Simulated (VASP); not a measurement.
# Si4O in VASP: single point with PBE

Aim: the single point of Si4O with PBE.

Everything below comes from runs of VASP 6.6.1. Logs are shortened: lines on timing, memory, paths and dates and some standing lists are left out, and cuts for length are marked.

**1. The cell of the first run**

The cell holds a slab with vacuum, 5 atoms: a = 3.868 Å, b = 3.868 Å, c = 19.612 Å, α = 90.00°, β = 90.00°, γ = 90.00°.

**2. Single point, PBE, collinear spin, ferromagnetic start**

INCAR

```
SYSTEM = Si4O
ALGO = Normal
DIPOL = 0.5 0.5 0.335
EDIFF = 1E-6
ENCUT = 520
GGA = PE
GGA_COMPAT = .FALSE.
IDIPOL = 3
ISIF = 2
ISMEAR = 0
ISPIN = 2
LASPH = .TRUE.
LCHARG = .FALSE.
LDIPOL = .TRUE.
LORBIT = 11
LREAL = .FALSE.
LWAVE = .FALSE.
MAGMOM = 0 0 0 0 2
NBANDS = 23
NELM = 200
NELMDL = -8
PREC = Accurate
SIGMA = 0.05
```

KPOINTS

```
k-points
0
G
  7 7 1
  0 0 0
```

POSCAR

```
Si4O
1.0
    3.8675355712      0.0000000000      0.0000000000
    0.0000000000      3.8675355712      0.0000000000
    0.0000000000      0.0000000000     19.6115149722
Si O
4 1
Direct
    0.0000000000      0.5000000000      0.2039618054
    0.0000000000      0.0000000000      0.2736851448
    0.5000000000      0.0000000000      0.3452315372
    0.5000000000      0.5000000000      0.4136098095
    0.5000000000      1.0000000000      0.4367490394
```

Potentials or basis: VASP PAW PBE potentials, release 64 (Si, O).

Launch:

```sh
cat potpaw_PBE.64/Si/POTCAR potpaw_PBE.64/O/POTCAR > POTCAR
mpirun -np 1 vasp_std > vasp.out
```

OUTCAR:

```text
SYSTEM = Si4O
   EDIFF = 1E-6
   ENCUT = 520
   GGA = PE
   ISIF = 2
   ISMEAR = 0
   ISPIN = 2
   LASPH = .TRUE.
   LORBIT = 11
   LREAL = .FALSE.
   NELM = 200
   NELMDL = -8
   PREC = Accurate

 ion  position               nearest neighbor table
   1  0.000  0.500  0.204-   2 2.37   2 2.37
   2  0.000  0.000  0.274-   1 2.37   1 2.37   3 2.39   3 2.39
   3  0.500  0.000  0.345-   5 1.79   4 2.35   4 2.35   2 2.39   2 2.39
   4  0.500  0.500  0.414-   5 1.99   5 1.99   3 2.35   3 2.35
   5  0.500  0.000  0.437-   3 1.79   4 1.99   4 1.99

  LATTYP: Found a simple tetragonal cell.
 ALAT       =     3.8675355712
 C/A-ratio  =     5.0708040330

  Lattice vectors:

 A1 = (   3.8675355712,   0.0000000000,   0.0000000000)
 A2 = (   0.0000000000,   3.8675355712,   0.0000000000)
 A3 = (   0.0000000000,   0.0000000000,  19.6115149722)

Analysis of symmetry for initial positions (statically):
=====================================================================
 Subroutine PRICEL returns:
 Original cell was already a primitive cell.

 Routine SETGRP: Setting up the symmetry group for a
 simple tetragonal supercell.

 Subroutine GETGRP returns: Found  4 space group operations
 (whereof  4 operations were pure point group operations)
 out of a pool of 16 trial point group operations.

The static configuration has the point symmetry C_2v.

Analysis of symmetry for dynamics (positions and initial velocities):
=====================================================================
 Subroutine PRICEL returns:
 Original cell was already a primitive cell.

 Routine SETGRP: Setting up the symmetry group for a
 simple tetragonal supercell.

 Subroutine GETGRP returns: Found  4 space group operations
 (whereof  4 operations were pure point group operations)
 out of a pool of 16 trial point group operations.

The dynamic configuration has the point symmetry C_2v.

Analysis of structural, dynamic, and magnetic symmetry:
=====================================================================
 Subroutine PRICEL returns:
 Original cell was already a primitive cell.

 Routine SETGRP: Setting up the symmetry group for a
 simple tetragonal supercell.

 Subroutine GETGRP returns: Found  4 space group operations
 (whereof  4 operations were pure point group operations)
 out of a pool of 16 trial point group operations.

The overall configuration has the point symmetry C_2v.

 Subroutine INISYM returns: Found  4 space group operations
 (whereof  4 operations are pure point group operations),
 and found     1 'primitive' translations

----------------------------------------------------------------------------------------

                                     Primitive cell

  volume of cell :     293.3457

  direct lattice vectors                    reciprocal lattice vectors
     3.867535571  0.000000000  0.000000000     0.258562586  0.000000000  0.000000000
     0.000000000  3.867535571  0.000000000     0.000000000  0.258562586  0.000000000
     0.000000000  0.000000000 19.611514972     0.000000000  0.000000000  0.050990451

  length of vectors
     3.867535571  3.867535571 19.611514972     0.258562586  0.258562586  0.050990451

  position of ions in fractional coordinates (direct lattice)
     0.000000000  0.500000000  0.203961805
     0.000000000  0.000000000  0.273685145
     0.500000000  0.000000000  0.345231537
     0.500000000  0.500000000  0.413609810
     0.500000000  0.000000000  0.436749039

  ion indices of the primitive-cell ions
   primitive index   ion index
                 1           1
                 2           2
                 3           3
                 4           4
                 5           5

----------------------------------------------------------------------------------------

 KPOINTS: k-points

Automatic generation of k-mesh.
 Grid dimensions read from file:
 generate k-points for:    7    7    1

 Generating k-lattice:

  Cartesian coordinates                     Fractional coordinates (reciprocal lattice)
     0.036937512  0.000000000  0.000000000     0.142857143  0.000000000  0.000000000
     0.000000000  0.036937512  0.000000000     0.000000000  0.142857143  0.000000000
     0.000000000  0.000000000  0.050990451     0.000000000  0.000000000  1.000000000

  Length of vectors
     0.036937512  0.036937512  0.050990451

  Shift w.r.t. Gamma in fractional coordinates (k-lattice)
     0.000000000  0.000000000  0.000000000

 Subroutine IBZKPT returns following result:
 ===========================================

 Found     16 irreducible k-points:

 Following reciprocal coordinates:
            Coordinates               Weight
  0.000000  0.000000  0.000000      1.000000
  0.142857  0.000000  0.000000      2.000000
  0.000000  0.142857  0.000000      2.000000
  0.285714  0.000000  0.000000      2.000000
  0.000000  0.285714  0.000000      2.000000
  0.428571  0.000000  0.000000      2.000000
[... 8 lines left out ...]
 -0.285714  0.428571  0.000000      4.000000
  0.428571  0.428571  0.000000      4.000000
   k-points           NKPTS =     16   k-points in BZ     NKDIM =     16   number of bands    NBANDS=     23
   number of dos      NEDOS =    301   number of ions     NIONS =      5
   total plane-waves  NPLWV = 135000
   dimension x,y,z NGX =    30 NGY =   30 NGZ =  150
   dimension x,y,z NGXF=    60 NGYF=   60 NGZF=  300
   ions per type =               4   1
   NGX,Y,Z   is equivalent  to a cutoff of  12.90, 12.90, 12.72 a.u.
   NGXF,Y,Z  is equivalent  to a cutoff of  25.79, 25.79, 25.43 a.u.
 SYSTEM =  Si4O
   PREC   = accura    normal or accurate (medium, high low for compatibility)
   ISTART =      0    job   : 0-new  1-cont  2-samecut
   ICHARG =      2    charge: 1-file 2-atom 10-const
   ISPIN  =      2    spin polarized calculation?
   LNONCOLLINEAR =      F non collinear calculations
   LSORBIT =      F    spin-orbit coupling
   LASPH  =      T    aspherical Exc in radial PAW
   ENCUT  =  520.0 eV  38.22 Ry    6.18 a.u.   7.19  7.19 36.46*2*pi/ulx,y,z
   NELM   =    200;   NELMIN=  2; NELMDL= -8     # of ELM steps
   EDIFF  = 0.1E-05   stopping-criterion for ELM
   LREAL  =      F    real-space projection
   EDIFFG = 0.1E-04   stopping-criterion for IOM
   NSW    =      0    number of steps for IOM
   IBRION =     -1    ionic relax: 0-MD 1-quasi-New 2-CG
   NFREE  =      0    steps in history (QN), initial steepest desc. (CG)
   ISIF   =      2    stress and relaxation
   ISYM   =      2    0-nonsym 1-usesym 2-fastsym
   POTIM  = 0.5000    time-step for ionic-motion
   TEBEG  =    0.0;   TEEND  =   0.0 temperature during run
   PSTRESS=    0.0 pullay stress
   NELECT =      22.0000    total number of electrons
   NUPDOWN=      -1.0000    fix difference up-down
   EMIN   =  10.00;   EMAX   =-10.00  energy-range for DOS
   EFERMI =   0.00;   METHOD = LEGACY
   ISMEAR =     0;   SIGMA  =   0.05  broadening in eV -4-tet -1-fermi 0-gaus
   EFERMI_NEDOS =   21; number of points for ismear=-14 and -15
   IALGO  =     38    algorithm
   IMIX   =      4    mixing-type and parameters
     AMIX     =   0.40;   BMIX     =  1.00
     AMIX_MAG =   1.60;   BMIX_MAG =  1.00
  volume/ion in A,a.u.               =      58.67       395.92
  Fermi-wavevector in a.u.,A,eV,Ry     =   0.690381  1.304632  6.484898  0.476627
  Thomas-Fermi vector in A             =   1.771734
   LORBIT       =     11    0 simple, 1 ext, 2 COOP (PROOUT), +10 PAW based schemes
   GGA     = PE    functional components
   LHFCALC =     F    Hartree Fock is set to
   AEXX    =    0.0000 exact exchange contribution
   IVDW    =     0    specifies the selected vdW correction
   LEPSILON=     F    determine dielectric tensor
   LRPA    =     F    only Hartree local field effects (RPA)
 spin polarized calculation
 Gauss-broadening in eV      SIGMA  =   0.05
  energy-cutoff  :      520.00
  volume of cell :      293.35
 maximum number of plane-waves:      7922
 NGX is ok and might be reduce to    30

 dipolmoment           0.000000      0.000000      0.016235 electrons x Angstroem

 number of electron      22.0000003 magnetization       0.2773633

 dipolmoment           0.000000      0.000000     -0.043459 electrons x Angstroem

 Free energy of the ion-electron system (eV)
  ---------------------------------------------------
  ext. energy  EPLUGINS =         0.00000000
  ---------------------------------------------------
  free energy    TOTEN  =       -24.55277845 eV

  energy without entropy =      -24.54874124  energy(sigma->0) =      -24.55075985

 E-fermi :  -2.0059     XC(G=0):  -3.6841

 val. band max:       -2.0079064581   @ k =   0.2857   0.1429   0.0000
 cond. band min:      -1.9760346307   @ k =   0.2857   0.1429   0.0000
 fundamental gap:      0.0318718274
 Fermi energy:        -2.0058654576

 spin component 1

 k-point     1 :       0.0000    0.0000    0.0000
  band No.  band energies     occupation
      1     -22.3760      1.00000
      2     -12.6114      1.00000
      3     -10.3203      1.00000
      4      -9.4168      1.00000
      5      -7.3552      1.00000
      6      -6.7789      1.00000
[... 15 lines left out ...]
     22       4.0466      0.00000
     23       5.0193      0.00000

 k-point     2 :       0.1429    0.0000    0.0000
  band No.  band energies     occupation
      1     -22.3686      1.00000
      2     -12.4595      1.00000
      3     -10.2987      1.00000
      4      -9.4033      1.00000
      5      -7.3901      1.00000
      6      -6.7966      1.00000
[... 15 lines left out ...]
     22       4.5750      0.00000
     23       5.0309      0.00000
[... 336 lines left out ...]
     22       5.9250      0.00000
     23       6.0490      0.00000

 k-point    16 :       0.4286    0.4286    0.0000
  band No.  band energies     occupation
      1     -22.1874      1.00000
      2     -11.6746      1.00000
      3     -10.1939      1.00000
      4      -9.4492      1.00000
      5      -8.2899      1.00000
      6      -6.8582      1.00000
[... 15 lines left out ...]
     22       6.5340      0.00000
     23       6.6113      0.00000
 Fermi energy:        -2.0058654576

 spin component 2

 k-point     1 :       0.0000    0.0000    0.0000
  band No.  band energies     occupation
      1     -22.3632      1.00000
      2     -12.5692      1.00000
      3     -10.2637      1.00000
      4      -9.4114      1.00000
      5      -7.3136      1.00000
      6      -6.7259      1.00000
[... 15 lines left out ...]
     22       4.0555      0.00000
     23       5.0998      0.00000

 k-point     2 :       0.1429    0.0000    0.0000
  band No.  band energies     occupation
      1     -22.3558      1.00000
      2     -12.4168      1.00000
      3     -10.2430      1.00000
      4      -9.3979      1.00000
      5      -7.3491      1.00000
      6      -6.7560      1.00000
[... 15 lines left out ...]
     22       4.6224      0.00000
     23       5.0946      0.00000
[... 336 lines left out ...]
     22       5.9470      0.00000
     23       6.1194      0.00000

 k-point    16 :       0.4286    0.4286    0.0000
  band No.  band energies     occupation
      1     -22.1748      1.00000
      2     -11.6590      1.00000
      3     -10.1669      1.00000
      4      -9.4020      1.00000
      5      -8.1800      1.00000
      6      -6.8306      1.00000
[... 15 lines left out ...]
     22       6.5926      0.00000
     23       6.6999      0.00000

------------------------ aborting loop because EDIFF is reached ----------------------------------------

 vacuum level on the upper side and lower side of the slab       (xc-potential included)        -0.256         0.256

  FORCE on cell =-STRESS in cart. coord.  units (eV):
  Direction    XX          YY          ZZ          XY          YZ          ZX
  --------------------------------------------------------------------------------------
  -------------------------------------------------------------------------------------
  Total       -3.4081055      0.5483516      1.1385636      0.0000000      0.0000000      0.0000000
  in kB      -18.6141769      2.9949526      6.2185351      0.0000000      0.0000000      0.0000000
  external PRESSURE =      -3.1335631 kB  Pullay stress =       0.0000000 kB

 VOLUME and BASIS-vectors are now :
 -----------------------------------------------------------------------------
  energy-cutoff  :      520.00
  volume of cell :      293.35
      direct lattice vectors                 reciprocal lattice vectors
     3.867535571  0.000000000  0.000000000     0.258562586  0.000000000  0.000000000
     0.000000000  3.867535571  0.000000000     0.000000000  0.258562586  0.000000000
     0.000000000  0.000000000 19.611514972     0.000000000  0.000000000  0.050990451

 POSITION                                       TOTAL-FORCE (eV/Angst)
 -----------------------------------------------------------------------------------
      0.00000      1.93377      4.00000         0.000000      0.000000     -0.212481
      0.00000      0.00000      5.36738         0.000000      0.000000      0.671214
      1.93377      0.00000      6.77051         0.000000      0.000000     -1.577435
      1.93377      1.93377      8.11151         0.000000      0.000000      1.055058
      1.93377      0.00000      8.56531         0.000000      0.000000      0.063644
 -----------------------------------------------------------------------------------
    total drift:                                0.000000      0.000000     -0.000207

  FREE ENERGIE OF THE ION-ELECTRON SYSTEM (eV)
  ---------------------------------------------------
  free  energy   TOTEN  =       -24.5527784537 eV

  energy  without entropy=      -24.5487412440  energy(sigma->0) =      -24.55075985

 vacuum level on the upper side and lower side of the slab         3.011         3.534

 total charge

# of ion       s       p       d       tot
------------------------------------------
    1        0.869   0.707   0.000   1.577
    2        0.772   0.886   0.000   1.658
    3        0.767   0.880   0.000   1.647
    4        0.868   0.645   0.000   1.514
    5        1.606   3.364   0.000   4.971
--------------------------------------------------
tot          4.883   6.483   0.000  11.366

 magnetization (x)

# of ion       s       p       d       tot
------------------------------------------
    1        0.011   0.053   0.000   0.064
    2        0.001   0.014   0.000   0.015
    3        0.002   0.007   0.000   0.009
    4       -0.000   0.011   0.000   0.010
    5        0.000   0.009   0.000   0.009
--------------------------------------------------
tot          0.014   0.094   0.000   0.107
```

Run time: 8.4 min. Hardware: 1 thread of Oxide Virtual Turin-like, shared host; peak memory 0.49 GiB.

What came out:

```
Free energy                                           : -24.5528 eV
Largest force                                         : 1.577 eV/Å
Net moment                                            : 0.28 μB per cell
Site moments                                          : Si +0.06, +0.01 (each value once); O +0.01 μB
Valence electrons inside the program's atomic spheres : Si 1.58, 1.66, 1.65, 1.51; O 4.97
```

Forces in eV/Å, atoms in the order of the input:
```
Si   0.000  0.000 -0.212
Si   0.000  0.000  0.671
Si   0.000  0.000 -1.577
Si   0.000  0.000  1.055
O    0.000  0.000  0.064
```

Caveat: a moment this small can come from the mesh or the smearing.
